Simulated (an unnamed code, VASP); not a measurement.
One calculation of CO2, two programs

```
C O
1.0
    12.00000    0.00000    0.00000
     0.00000   12.50000    0.00000
     0.00000    0.00000   13.00000
C O
1 2
Direct
  0.50000 0.50000 0.50000
  0.50000 0.50000 0.59005
  0.50000 0.50000 0.40995
```

Alike in both runs: task single point; functional LDA; k mesh 1 × 1 × 1; occupations gaussian, width 0.01 eV; no spin polarisation.

|  | VASP | unnamed code |
| --- | --- | --- |
| version | VASP 6.6.1 | unnamed code |
| potentials or method | VASP PAW LDA potentials, release 64 (C_h, O_h) | scalar-relativistic, plane waves, PAW |
| plane-wave cutoff (eV) | 1000 | 420 |
| valence electrons in the cell | 16 | 16 |

```csv
,VASP,unnamed code,unnamed code less VASP
rms of the force components (eV/Å),0.395,0.471,+0.0753
```

LDA's correlation is that of Perdew and Zunger in VASP and of Perdew and Wang (1992) in the unnamed code. Atom by atom the forces differ by 0.075 eV/Å (rms over components).

Run times:

|  | VASP | unnamed code |
| --- | --- | --- |
| wall time | not given | 1 s |
| run on | 1 core | 4 threads |
| processor | Intel Xeon Platinum 8375C (Ice Lake) | Arm Neoverse V1 |
| launch command | `mpirun -np 1 vasp_gam > vasp.out` | `dft run input.yaml --threads 4 --pin off --max-ram 12288MiB --backend cpu --events-out ev --progress --plain --runs-dir out` |

Each time is that of a single run on a host shared with other jobs, which can slow it. A time includes anything else that the run computed. The unnamed code was a development build.
